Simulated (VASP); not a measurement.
In2SnTe2: relaxation of cell and atoms with PBE

The system is In2SnTe2.

```
In Sn Te
1.0
     4.30413    0.00000    0.00000
     0.00000    4.30413    0.00000
     0.00000    0.00000    9.24530
In Sn Te
2 1 2
Cartesian
  0.0000 0.0000 6.1565
  0.0000 0.0000 3.0888
  2.1521 2.1521 4.6226
  0.0000 0.0000 0.0000
  2.1521 2.1521 0.0000
```

The cell was generated, and may not be a known phase.

```yaml
Program: VASP 6.6.1
Task: relaxation of cell and atoms
Functional: PBE
Potentials_or_basis: VASP PAW PBE potentials, release 64 (In_d, Sn_d, Te)
Cutoff: 600 eV
k_mesh: 10 × 10 × 4
Occupations: gaussian, width 0.1 eV
Spin: no spin polarisation
Dipole_correction: no
Further_INCAR_settings: ALGO = Fast; EDIFF = 1e-06; IBRION = 2; EDIFFG = -0.01; NSW = 100; ISIF = 3
```

| Property | Result |
| --- | --- |
| Relaxed volume | 33.98 Å³/atom |
| Relaxed cell | a = 4.300 Å, b = 4.300 Å, c = 9.186 Å, α = 90.00°, β = 90.00°, γ = 90.00° |
| Space group after relaxing (to 0.1 Å) | P4/mmm (No. 123) |
| Energy gained by relaxing | 0.3 meV/atom |
| Ionic steps | 12 |
| Pressure after relaxing | 0.0 GPa |
| Band gap on the k mesh | zero (bands 26 and 27 overlap by 2.06 eV) |

The path:
| step | energy change (eV) | largest force (eV/Å) | pressure (GPa) | volume (Å³) |
| --- | --- | --- | --- | --- |
| 1 | 0.0000 | 0.0484 | -0.24 | 171.27 |
| 2 | -0.0014 | 0.0300 | 0.15 | 170.02 |
| 3 | -0.0014 | 0.0403 | -0.05 | 170.16 |
| 4 | -0.0014 | 0.0278 | -0.02 | 170.09 |
| 5 | -0.0014 | 0.0291 | 0.00 | 170.06 |
| 6 | -0.0016 | 0.0192 | -0.02 | 170.11 |
| 7 | -0.0016 | 0.0002 | -0.06 | 170.21 |
| 8 | -0.0017 | 0.0142 | -0.07 | 170.17 |
| 9 | -0.0017 | 0.0185 | -0.05 | 170.15 |
| 10 | -0.0017 | 0.0109 | -0.04 | 170.16 |
| 11 | -0.0017 | 0.0096 | -0.05 | 170.16 |
| 12 | -0.0017 | 0.0019 | 0.02 | 169.88 |

Final structure:
```
CELL_PARAMETERS angstrom
4.30026 0.00000 0.00000
0.00000 4.30026 0.00000
0.00000 0.00000 9.18644
ATOMIC_POSITIONS crystal
In 0.00000 0.00000 0.66652
In 0.00000 0.00000 0.33348
Sn 0.50000 0.50000 0.50000
Te 0.00000 0.00000 0.00000
Te 0.50000 0.50000 0.00000
```

Levels at points of the mesh, in eV from the Fermi level:
```tsv
k point	band 22	band 23	band 24	band 25	band 26	band 27	band 28	band 29	band 30	band 31
(0.00, 0.00, 0.00)	-2.75	-2.44	-0.35	-0.03	-0.03	0.40	2.65	2.65	2.68	3.21
(0.50, 0.00, 0.00)	-2.04	-1.68	-1.44	-1.28	-0.84	-0.44	0.18	1.74	1.83	2.71
(0.50, 0.50, 0.00)	-4.46	-2.69	-2.69	-1.66	-0.17	0.37	0.37	0.95	1.36	4.36
(0.00, 0.00, 0.50)	-4.06	-1.97	-0.10	-0.10	-0.05	1.92	2.63	2.63	2.65	2.71
(0.50, 0.00, 0.50)	-2.08	-2.03	-1.74	-1.68	-1.25	-1.19	1.73	2.23	2.35	2.50
(0.50, 0.50, 0.50)	-2.77	-2.77	-2.74	-2.65	-1.44	0.46	0.93	0.93	2.68	2.68
```

Run time: 23 min on 1 thread of AMD EPYC 9R45 96-Core Processor (Zen 5), with other jobs on the host, peak memory 0.6 GiB.

Caveat: spin-orbit coupling is left out, which moves the levels of the heavy elements.
